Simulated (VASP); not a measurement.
Write the native input for VASP 6.6.1 that does the following.

```yaml
Task: single point
Functional: PBE
Potentials_or_basis: VASP PAW PBE potentials, release 64 (Ta_pv, N)
Cutoff: 520 eV
k_mesh: 9 × 9 × 8
Occupations: gaussian, width 0.15 eV
Spin: no spin polarisation
Dipole_correction: no
Further_INCAR_settings: ALGO = Normal; EDIFF = 1e-06; NBANDS = 50
```

The structure of Ta2N lies in POSCAR:

```
Ta2N
1.0
    5.4639445277      0.0000000000      0.0000000000
   -2.7319722638      4.7319147659      0.0000000000
    0.0000000000      0.0000000000      4.6875180103
Ta N
6 3
Direct
    0.6670723593      0.6670723593      0.7528547364
    0.0000000000      0.3329276407      0.7528547364
    0.3329276407      0.0000000000      0.7528547364
    0.3329276407      0.3329276407      0.2471452636
    0.0000000000      0.6670723593      0.2471452636
    0.6670723593      0.0000000000      0.2471452636
    0.6666666667      0.3333333333      0.5000000000
    0.3333333333      0.6666666667      0.5000000000
    0.0000000000      0.0000000000      0.0000000000
```

This cell differs from its parent crystal: c/a of the conventional cell at fixed volume 0.8579.

The input as run:

INCAR

```
  ALGO = Normal
  EDIFF = 1E-6
  ENCUT = 520
  GGA = PE
  ISIF = 2
  ISMEAR = 0
  LASPH = T
  LCHARG = F
  LREAL = F
  LWAVE = F
  NBANDS = 50
  NELM = 80
  PREC = Accurate
  SIGMA = 0.15
```

KPOINTS

```
k-points
0
Gamma
  9 9 8
```

Potentials or basis: VASP PAW PBE potentials, release 64 (Ta_pv, N).

Command:

```sh
$ cat potpaw_PBE.64/Ta_pv/POTCAR potpaw_PBE.64/N/POTCAR > POTCAR
$ mpirun -np 1 vasp_std > vasp.out
```

It gave:

| Item | Value |
| --- | --- |
| Pressure | 1.6 GPa |
| Largest force | 0.094 eV/Å |
| Band gap on the k mesh | zero (an odd number of electrons rules out a gap without spin polarisation) |

Caveat: the stress differs along the axes, from -6 to 17 GPa; spin-orbit coupling is left out, which moves the levels of the heavy elements.

It took 15 min on 1 thread of Intel Xeon 8259CL, with other jobs on the host, peak memory 0.48 GiB.
